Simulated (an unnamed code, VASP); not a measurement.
# One calculation of Cu3Mo2, two programs

```xyz
10
Lattice="1.6114 -2.0644 0.0000 1.6114 2.0644 0.0000 0.0000 0.0000 20.5268" Properties=species:S:1:pos:R:3 pbc="T T T"
Cu    1.6114    1.0322    0.9354
Cu    1.6114   -1.0322    2.8030
Cu    1.6114    1.0322    4.6942
Cu    1.6114   -1.0322   19.5914
Cu    1.6114   -1.0322   15.8326
Cu    1.6114    1.0322   17.7238
Mo    1.6114    1.0322    9.1013
Mo    1.6114   -1.0322    6.7908
Mo    1.6114   -1.0322   11.4255
Mo    1.6114    1.0322   13.7360
```

Alike in both runs: functional PBE; k mesh 6 × 6 × 1; occupations gaussian, width 0.2 eV; no spin polarisation.

The unnamed code relaxed the structure, and its values are those at the end. VASP's run is a single point on that final structure, the one shown.

|  | VASP | unnamed code |
| --- | --- | --- |
| version | VASP 6.6.1 | unnamed code |
| potentials or method | VASP PAW PBE potentials, release 64 (Cu, Mo_sv) | scalar-relativistic, plane waves, PAW |
| plane-wave cutoff (eV) | 520 | 420 |
| valence electrons in the cell | 122 | 170 |

VASP gave:

```
gap on the k mesh at the Fermi level (eV) : none
pressure (GPa)                            : 0.7
rms of the force components (eV/Å)        : 0.016
```

What did the unnamed code give for the same quantities?

gap on the k mesh at the Fermi level (eV): none; pressure (GPa): 0.2; rms of the force components (eV/Å): 0.012.

A gap of «none» marks a metal or a gap that the smearing closes. VASP's potentials hold 122 valence electrons a cell and the unnamed code's 170, so a difference there can come from the potentials and not from the codes.

The k mesh is coarse, so the values compare programs but aren't converged.

How long it took:

|  | unnamed code | VASP |
| --- | --- | --- |
| wall time | 95 s | not given |
| run on | 1 thread | 1 core |
| processor | Intel Xeon Platinum 8259CL (Skylake/Cascade Lake) | Intel Xeon 6975P-C (Granite Rapids) |
| launch command | `dft run input.yaml --threads 1 --pin off --max-ram 2560MiB --backend cpu --events-out ev --progress --plain --runs-dir out` | `mpirun -np 1 vasp_std > vasp.out` |

Each time is that of a single run on a shared host, so it is rough. The unnamed code's time covers its whole relaxation, of 7 steps. The unnamed code was a development build. These times show the scale of the cost.
